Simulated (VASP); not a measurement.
Wanted: the native input for a VASP 6.6.1 run.

```
Task                   : single point
Functional             : PBEsol
Potentials or basis    : VASP PAW PBE potentials, release 64 (Co, W_sv)
Cutoff                 : 520 eV
k mesh                 : 10 × 10 × 10
Occupations            : gaussian, width 0.15 eV
Spin                   : no spin polarisation
Dipole correction      : no
Further INCAR settings : ALGO = Fast; EDIFF = 1e-06; NBANDS = 34
```

The structure of CoW3 lies in POSCAR:

```
CoW3
1.0
    3.8758742338     -0.0494345057     -0.0122264322
   -0.0494345057      3.8929201300     -0.0093447133
   -0.0122264322     -0.0093447133      3.8059407643
Co W
1 3
Direct
   -0.0014910010      0.0001734596      0.0018175258
   -0.0007607890      0.4997520108      0.5009028581
    0.5026264861     -0.0008583002      0.4963145290
    0.4996253040      0.5009328298      0.0009650871
```

These files were run (other wordings do the same):

INCAR

```
PREC = Accurate
ENCUT = 520
EDIFF = 1E-6
ISMEAR = 0
SIGMA = 0.15
LREAL = False
LASPH = True
NELM = 80
ALGO = Fast
ISIF = 2
LWAVE = False
LCHARG = True
GGA = PS
LELF = True
LVHAR = True
NBANDS = 34
```

KPOINTS

```
Automatic mesh
0
Gamma
  10 10 10
```

Potentials or basis: VASP PAW PBE potentials, release 64 (Co, W_sv).

Run with:

```console
$ cat potpaw_PBE.64/Co/POTCAR potpaw_PBE.64/W_sv/POTCAR > POTCAR
$ mpirun -np 1 vasp_std > vasp.out
```

It gave:

```json
{"Pressure": "0.9 GPa", "Largest force": "0.337 eV/Å", "Band gap on the k mesh": "zero (an odd number of electrons rules out a gap without spin polarisation)"}
```

Caveat: the PAW data sets were made with another functional, which shifts forces and pressure a little; spin-orbit coupling is left out, which moves the levels of the heavy elements; the run has no spin polarisation.

It took 17 min on 1 thread of Intel Xeon 8259CL, with other jobs on the host, peak memory 0.81 GiB.
